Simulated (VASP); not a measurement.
System: RuBrF, a slab with vacuum.

```
Ru F Br
1.0
     3.54554    0.00000    0.00000
    -1.77277    3.07052    0.00000
     0.00000    0.00000   29.30885
Ru F Br
1 1 1
Direct
  0.00000 0.00000 0.31008
  0.33333 0.66667 0.34366
  0.66667 0.33333 0.26749
```

Base run:

```yaml
Program: VASP 6.6.1
Functional: PBE
Potentials_or_basis: VASP PAW PBE potentials, release 64 (Ru_pv, F, Br)
Cutoff: 520 eV
k_mesh: 12 × 12 × 1
Occupations: fermi-dirac, width 0.02 eV
Spin: no spin polarisation
```

Its results: band gap on the k mesh 1.13 eV (least direct gap 1.35 eV); largest force 0.468 eV/Å.

Problem. The run is repeated on the same cell with these changes: functional from PBE to r2SCAN; occupations from fermi-dirac, width 0.02 eV to gaussian, width 0.01 eV. What comes out?

Solution. Band gap on the k mesh 1.49 eV (least direct gap 1.68 eV); largest force 0.033 eV/Å.

Caveats: the PAW data sets were made with another functional, which shifts forces and pressure a little (at least some runs).

A k mesh can miss the band edges.

Wall-clock times with 3 atoms in the input: PBE single point, 4 min; r2SCAN single point, 13 min. They ran on one MPI rank of Intel Xeon 8259CL. Launch command: `mpirun -np 1 vasp_std > vasp.out`. The times give a sense of scale, and aren't a controlled comparison. The hosts were shared, so the times are rough.
